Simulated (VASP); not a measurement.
# LiGeN: single point with PBE

LiGeN:

```xyz
6
Lattice="3.7103 0.0000 0.0000 0.0000 3.7103 0.0000 0.0000 0.0000 5.2445" Properties=species:S:1:pos:R:3 pbc="T T T"
Li    1.8552    1.8552    0.0000
Li    0.0000    0.0000    0.0000
Ge    1.8552    0.0000    1.9689
Ge    0.0000    1.8552    3.2756
N     0.0000    1.8552    1.3860
N     1.8552    0.0000    3.8585
```

```yaml
Program: VASP 6.6.1
Task: single point
Functional: PBE
Potentials_or_basis: VASP PAW PBE potentials, release 64 (Li_sv, Ge_d, N)
Cutoff: 750 eV
k_mesh: 3 × 3 × 2
Occupations: gaussian, width 0.15 eV
Spin: no spin polarisation
```

- Pressure: -0.3 GPa
- Largest force: 0.077 eV/Å
- Band gap on the k mesh: 1.23 eV

Forces on the atoms (eV/Å):
```
Li   0.000  0.000  0.000
Li   0.000  0.000  0.000
Ge   0.000  0.000  0.077
Ge   0.000  0.000 -0.077
N    0.000  0.000  0.051
N    0.000  0.000 -0.051
```

Stress tensor (GPa, compression positive):
```
-0.02  0.00  0.00
 0.00 -0.02  0.00
 0.00  0.00 -0.79
```

Levels at points of the mesh, in eV from the valence-band top:
```tsv
k point	band 18	band 19	band 20	band 21	band 22	band 23	band 24	band 25	band 26	band 27
(0.00, 0.00, 0.00)	-3.87	-3.87	-2.22	-1.38	-1.38	4.16	4.16	4.41	5.55	5.55
(0.00, 0.00, 0.50)	-3.48	-2.41	-2.04	-2.04	-1.23	3.88	4.08	4.10	4.13	4.13
```

Run time: 15 s on 1 thread of Intel Xeon 8481C, with other jobs on the host, peak memory 0.24 GiB.

Caveat: the k points lie up to 0.60 Å⁻¹ apart. A k mesh can miss the band edges.
